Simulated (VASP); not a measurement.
# TiCo2 (Fd-3m) in VASP: vibrations by perturbation theory with LDA

Aim: the vibrations by perturbation theory of TiCo2 with LDA.

All numbers are computed with VASP 6.6.1; they aren't measurements. Logs are shortened: lines on timing, memory, paths and dates and some standing lists are left out, and cuts for length are marked.

## 1. The cell of the first run

The structure is cubic, space group Fd-3m (No. 227). Conventional cell: a = 6.478 Å, b = 6.478 Å, c = 6.478 Å, α = 90.00°, β = 90.00°, γ = 90.00°. Ti (site symmetry -43m) has 12 Co at 2.69 Å and 4 Ti at 2.80 Å within 3.5 Å. Within 3.0 Å of Co (site symmetry -3m) lie 6 Co at 2.29 Å and 6 Ti at 2.69 Å.

## 2. Vibrations by perturbation theory, LDA

Contents of INCAR:

```
  PREC = Accurate
  ENCUT = 520
  EDIFF = 1E-8
  ISMEAR = -1
  SIGMA = 0.15
  LREAL = False
  LASPH = True
  NELM = 100
  ALGO = Normal
  ISIF = 2
  LWAVE = False
  LCHARG = False
  NBANDS = 39
  IBRION = 8
  NSW = 1
```

Contents of KPOINTS:

```
regular mesh
0
Gamma
  10 10 10
```

Contents of POSCAR:

```
TiCo2
1.0
    0.0000000000      3.2388287247      3.2388287247
    3.2388287247      0.0000000000      3.2388287247
    3.2388287247      3.2388287247      0.0000000000
Ti Co
2 4
Direct
    0.5000000000      0.5000000000      0.5000000000
    0.7500000000      0.7500000000      0.7500000000
    0.1250000000      0.1250000000      0.1250000000
    0.6250000000      0.1250000000      0.1250000000
    0.1250000000      0.1250000000      0.6250000000
    0.1250000000      0.6250000000      0.1250000000
```

Potentials or basis: VASP PAW LDA potentials, release 64 (Ti_sv, Co).

Run with:

```sh
> cat potpaw_LDA.64/Ti_sv/POTCAR potpaw_LDA.64/Co/POTCAR > POTCAR
> mpirun -np 1 vasp_std > vasp.out
```

OUTCAR:

```text
PREC = Accurate
   ENCUT = 520
   EDIFF = 1E-8
   ISMEAR = -1
   LREAL = False
   LASPH = True
   NELM = 100
   ISIF = 2
   IBRION = 8
   NSW = 1

 ion  position               nearest neighbor table
   1  0.500  0.500  0.500-   3 2.69   5 2.69   6 2.69   3 2.69   4 2.69   5 2.69   3 2.69   4 2.69
                             6 2.69   4 2.69   5 2.69   6 2.69   2 2.80   2 2.80   2 2.80   2 2.80
   2  0.750  0.750  0.750-   4 2.69   5 2.69   6 2.69   3 2.69   4 2.69   6 2.69   3 2.69   4 2.69
                             5 2.69   3 2.69   5 2.69   6 2.69   1 2.80   1 2.80   1 2.80   1 2.80
   3  0.125  0.125  0.125-   4 2.29   5 2.29   6 2.29   5 2.29   6 2.29   4 2.29   1 2.69   2 2.69
                             1 2.69   2 2.69   1 2.69   2 2.69
   4  0.625  0.125  0.125-   3 2.29   5 2.29   6 2.29   3 2.29   5 2.29   6 2.29   2 2.69   1 2.69
                             1 2.69   2 2.69   2 2.69   1 2.69
   5  0.125  0.125  0.625-   3 2.29   3 2.29   4 2.29   6 2.29   6 2.29   4 2.29   1 2.69   2 2.69
                             1 2.69   2 2.69   1 2.69   2 2.69
   6  0.125  0.625  0.125-   3 2.29   5 2.29   3 2.29   4 2.29   5 2.29   4 2.29   2 2.69   1 2.69
                             2 2.69   2 2.69   1 2.69   1 2.69

  LATTYP: Found a face centered cubic cell.
 ALAT       =     6.4776574494

  Lattice vectors:

 A1 = (   0.0000000000,   3.2388287247,   3.2388287247)
 A2 = (   3.2388287247,   0.0000000000,   3.2388287247)
 A3 = (   3.2388287247,   3.2388287247,   0.0000000000)

Analysis of symmetry for initial positions (statically):
=====================================================================
 Subroutine PRICEL returns:
 Original cell was already a primitive cell.

 Routine SETGRP: Setting up the symmetry group for a
 face centered cubic supercell.

 Subroutine GETGRP returns: Found 48 space group operations
 (whereof 24 operations were pure point group operations)
 out of a pool of 48 trial point group operations.

The static configuration has the point symmetry T_d .
 The point group associated with its full space group is O_h .

Analysis of symmetry for dynamics (positions and initial velocities):
=====================================================================
 Subroutine PRICEL returns:
 Original cell was already a primitive cell.

 Routine SETGRP: Setting up the symmetry group for a
 face centered cubic supercell.

 Subroutine GETGRP returns: Found 48 space group operations
 (whereof 24 operations were pure point group operations)
 out of a pool of 48 trial point group operations.

[... 1188 lines left out ...]
  energy-cutoff  :      520.00
  volume of cell :       67.95
      direct lattice vectors                 reciprocal lattice vectors
     0.000000000  3.238828725  3.238828725    -0.154376796  0.154376796  0.154376796
     3.238828725  0.000000000  3.238828725     0.154376796 -0.154376796  0.154376796
     3.238828725  3.238828725  0.000000000     0.154376796  0.154376796 -0.154376796

 POSITION                                       TOTAL-FORCE (eV/Angst)
 -----------------------------------------------------------------------------------
      3.23883      3.23883      3.23883         0.000000      0.000000      0.000000
      4.85824      4.85824      4.85824        -0.000000     -0.000000     -0.000000
      0.80971      0.80971      0.80971        -0.000000     -0.000000      0.000000
      0.80971      2.42912      2.42912        -0.000000      0.000000      0.000000
      2.42912      2.42912      0.80971        -0.000000     -0.000000      0.000000
      2.42912      0.80971      2.42912        -0.000000      0.000000      0.000000
 -----------------------------------------------------------------------------------
    total drift:                                0.000000      0.000000      0.000000

  FREE ENERGIE OF THE ION-ELECTRON SYSTEM (eV)
  ---------------------------------------------------
  free  energy   TOTEN  =       -52.3831618030 eV

  energy  without entropy=      -51.7998607298  energy(sigma->0) =      -52.09151127

[... ionic steps 2 to 9 ...]

--------------------------------------- Ionic step       10  -------------------------------------------

 Free energy of the ion-electron system (eV)
  ---------------------------------------------------
  ---------------------------------------------------
  free energy    TOTEN  =        -0.17154446 eV

  energy without entropy =       -0.17154440

------------------------ aborting loop because EDIFF is reached ----------------------------------------

 INTERNAL STRAIN TENSOR  FOR ION    3  DIRECTION 1   (eV/Angst):
 -----------------------------------------------------------------------------
    -0.00297  0.00193  0.00193
     0.00199  0.01099  0.00700
     0.00199  0.00700  0.01099

 INTERNAL STRAIN TENSOR FOR ION    6 for displacements in x,y,z  (eV/Angst):
          X           Y           Z          XY          YZ          ZX
  --------------------------------------------------------------------------------
  x    -0.00000     0.00000     0.00000    -0.00000    -0.00000    -0.00000
  y    -0.00000     0.00000    -0.00000    -0.00000     0.00000    -0.00000
  z     0.00000     0.00000    -0.00000    -0.00000     0.00000     0.00000

 SECOND DERIVATIVES (NOT SYMMETRIZED)
 ------------------------------------
               1X          1Y          1Z          2X          2Y          2Z          3X          3Y          3Z          4X          4Y          4Z          5X          5Y          5Z          6X          6Y          6Z
  1X    -7.232632    0.000000    0.000000    3.404064    0.000000    0.000000    0.957142   -0.575679   -0.575679    0.957142    0.575679    0.575679    0.957142   -0.575679    0.575679    0.957142    0.575679   -0.575679
  1Y     0.000000   -7.232632    0.000000    0.000000    3.404064    0.000000   -0.575679    0.957142   -0.575679    0.575679    0.957142   -0.575679   -0.575679    0.957142    0.575679    0.575679    0.957142    0.575679
  1Z     0.000000    0.000000   -7.232632    0.000000    0.000000    3.404064   -0.575679   -0.575679    0.957142    0.575679   -0.575679    0.957142    0.575679    0.575679    0.957142   -0.575679    0.575679    0.957142
  2X     3.404064    0.000000    0.000000   -7.232632    0.000000    0.000000    0.957142   -0.575679   -0.575679    0.957142    0.575679    0.575679    0.957142   -0.575679    0.575679    0.957142    0.575679   -0.575679
  2Y     0.000000    3.404064    0.000000    0.000000   -7.232632    0.000000   -0.575679    0.957142   -0.575679    0.575679    0.957142   -0.575679   -0.575679    0.957142    0.575679    0.575679    0.957142    0.575679
  2Z     0.000000    0.000000    3.404064    0.000000    0.000000   -7.232632   -0.575679   -0.575679    0.957142    0.575679   -0.575679    0.957142    0.575679    0.575679    0.957142   -0.575679    0.575679    0.957142
  3X     0.954300   -0.574234   -0.574234    0.954300   -0.574234   -0.574234  -10.408435   -4.272357   -4.272357    0.038881   -0.392732   -0.392732    4.230477    5.421049    0.392509    4.230477    0.392509    5.421049
  3Y    -0.574234    0.954300   -0.574234   -0.574234    0.954300   -0.574234   -4.272357  -10.408435   -4.272357    0.392509    4.230477    5.421049    5.421049    4.230477    0.392509   -0.392732    0.038881   -0.392732
  3Z    -0.574234   -0.574234    0.954300   -0.574234   -0.574234    0.954300   -4.272357   -4.272357  -10.408435    0.392509    5.421049    4.230477   -0.392732   -0.392732    0.038881    5.421049    0.392509    4.230477
  4X     0.954300    0.574234    0.574234    0.954300    0.574234    0.574234    0.038881    0.392732    0.392732  -10.408435    4.272357    4.272357    4.230477   -0.392509   -5.421049    4.230477   -5.421049   -0.392509
  4Y     0.574234    0.954300   -0.574234    0.574234    0.954300   -0.574234   -0.392509    4.230477    5.421049    4.272357  -10.408435   -4.272357    0.392732    0.038881   -0.392732   -5.421049    4.230477    0.392509
  4Z     0.574234   -0.574234    0.954300    0.574234   -0.574234    0.954300   -0.392509    5.421049    4.230477    4.272357   -4.272357  -10.408435   -5.421049    0.392509    4.230477    0.392732   -0.392732    0.038881
  5X     0.954300   -0.574234    0.574234    0.954300   -0.574234    0.574234    4.230477    5.421049   -0.392509    4.230477    0.392509   -5.421049  -10.408435   -4.272357    4.272357    0.038881   -0.392732    0.392732
  5Y    -0.574234    0.954300    0.574234   -0.574234    0.954300    0.574234    5.421049    4.230477   -0.392509   -0.392732    0.038881    0.392732   -4.272357  -10.408435    4.272357    0.392509    4.230477   -5.421049
  5Z     0.574234    0.574234    0.954300    0.574234    0.574234    0.954300    0.392732    0.392732    0.038881   -5.421049   -0.392509    4.230477    4.272357    4.272357  -10.408435   -0.392509   -5.421049    4.230477
  6X     0.954300    0.574234   -0.574234    0.954300    0.574234   -0.574234    4.230477   -0.392509    5.421049    4.230477   -5.421049    0.392509    0.038881    0.392732   -0.392732  -10.408435    4.272357   -4.272357
  6Y     0.574234    0.954300    0.574234    0.574234    0.954300    0.574234    0.392732    0.038881    0.392732   -5.421049    4.230477   -0.392509   -0.392509    4.230477   -5.421049    4.272357  -10.408435    4.272357
  6Z    -0.574234    0.574234    0.954300   -0.574234    0.574234    0.954300    5.421049   -0.392509    4.230477   -0.392732    0.392732    0.038881    0.392509   -5.421049    4.230477   -4.272357    4.272357  -10.408435

 Eigenvectors and eigenvalues of the dynamical matrix
 ----------------------------------------------------

   1 f  =   12.327917 THz    77.458589 2PiTHz  411.215061 cm-1    50.984147 meV
             X         Y         Z           dx          dy          dz
      3.238829  3.238829  3.238829    -0.000000    0.000000   -0.000000
      4.858243  4.858243  4.858243    -0.000000    0.000000   -0.000000
      0.809707  0.809707  0.809707    -0.288675   -0.288675   -0.288675
      0.809707  2.429122  2.429122    -0.288675    0.288675    0.288675
      2.429122  2.429122  0.809707     0.288675    0.288675   -0.288675
      2.429122  0.809707  2.429122     0.288675   -0.288675    0.288675
[... 145 lines left out ...]
  18 f/i=    0.360468 THz     2.264884 2PiTHz   12.023903 cm-1     1.490773 meV
             X         Y         Z           dx          dy          dz
      3.238829  3.238829  3.238829    -0.000000    0.000000   -0.000000
      4.858243  4.858243  4.858243    -0.000000    0.000000   -0.000000
      0.809707  0.809707  0.809707     0.300019   -0.286883   -0.013136
      0.809707  2.429122  2.429122    -0.300019    0.195625   -0.495644
      2.429122  2.429122  0.809707     0.208761   -0.195625    0.013136
      2.429122  0.809707  2.429122    -0.208761    0.286883    0.495644

--------------------------------------------------------------------------------------------------------

 ELASTIC MODULI CONTR FROM IONIC RELAXATION (kBar)
 Direction    XX          YY          ZZ          XY          YZ          ZX
 --------------------------------------------------------------------------------
 XX          -0.0000      0.0000      0.0000      0.0000     -0.0000      0.0000
 YY           0.0000     -0.0000      0.0000      0.0000      0.0000     -0.0000
 ZZ           0.0000      0.0000     -0.0000     -0.0000      0.0000      0.0000
 XY           0.0000      0.0000     -0.0000    -30.8480     -0.0000     -0.0000
 YZ          -0.0000      0.0000      0.0000     -0.0000    -30.8480     -0.0000
 ZX           0.0000     -0.0000      0.0000     -0.0000     -0.0000    -30.8480
 --------------------------------------------------------------------------------
```

Run time: 2.1 h. Hardware: 1 thread of Oxide Virtual Turin-like, shared host; peak memory 1.3 GiB.

What came out:

```yaml
Highest_phonon_frequency_at_Γ: 411 cm⁻¹
```

Phonon frequencies in cm⁻¹ (negative: imaginary):
```
              q point                                                        frequencies
(0.000, 0.000, 0.000)  -12 -12 -12 0 0 0 166 166 166 214 214 246 246 246 315 315 315 411
```

Caveat: the cell stands under pressure or tension, which shifts response properties; some modes are imaginary; the run has no spin polarisation. Spin polarisation is off, so any magnetic state and its effect on volume and gap are missing.
